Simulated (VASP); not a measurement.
A run of VASP 6.6.1:

INCAR

```
SYSTEM = MgMoH4
ALGO = Normal
EDIFF = 1E-6
ENCUT = 520
GGA = PE
ISIF = 2
ISMEAR = 0
LASPH = .True.
LCHARG = .True.
LELF = .True.
LREAL = .False.
LVHAR = .True.
LWAVE = .False.
NBANDS = 19
NELM = 80
PREC = Accurate
SIGMA = 0.1
```

The input KPOINTS:

```
k-points
0
Gamma
  4 4 4
  0 0 0
```

File POSCAR:

```
MgMoH4
1.0
    3.8726432800      0.0000000000      0.0000000000
    0.0000000000      3.8726432800      0.0000000000
    0.0000000000      0.0000000000      5.4767446500
Mg H Mo
1 4 1
Direct
    0.5000000000      0.5000000000      0.5000000000
    0.5000000000      0.0000000000      0.2500000000
    0.0000000000      0.5000000000      0.7500000000
    0.5000000000      0.0000000000      0.7500000000
    0.0000000000      0.5000000000      0.2500000000
    0.0000000000      0.0000000000      0.0000000000
```

Potentials or basis: VASP PAW PBE potentials, release 64 (Mg, H, Mo_sv).

Command:

```bash
$ cat potpaw_PBE.64/Mg/POTCAR potpaw_PBE.64/H/POTCAR potpaw_PBE.64/Mo_sv/POTCAR > POTCAR
$ mpirun -np 1 vasp_std > vasp.out
```

Hardware: 1 thread of Intel(R) Xeon(R) Platinum 8488C (Sapphire Rapids) (shared host).

Problem. Estimate the wall time of this run.

Solution. It took 22 s on 1 thread of Intel(R) Xeon(R) Platinum 8488C (Sapphire Rapids), on a shared host, peak memory 0.19 GiB. Counts: scf iterations 13, k points 18.
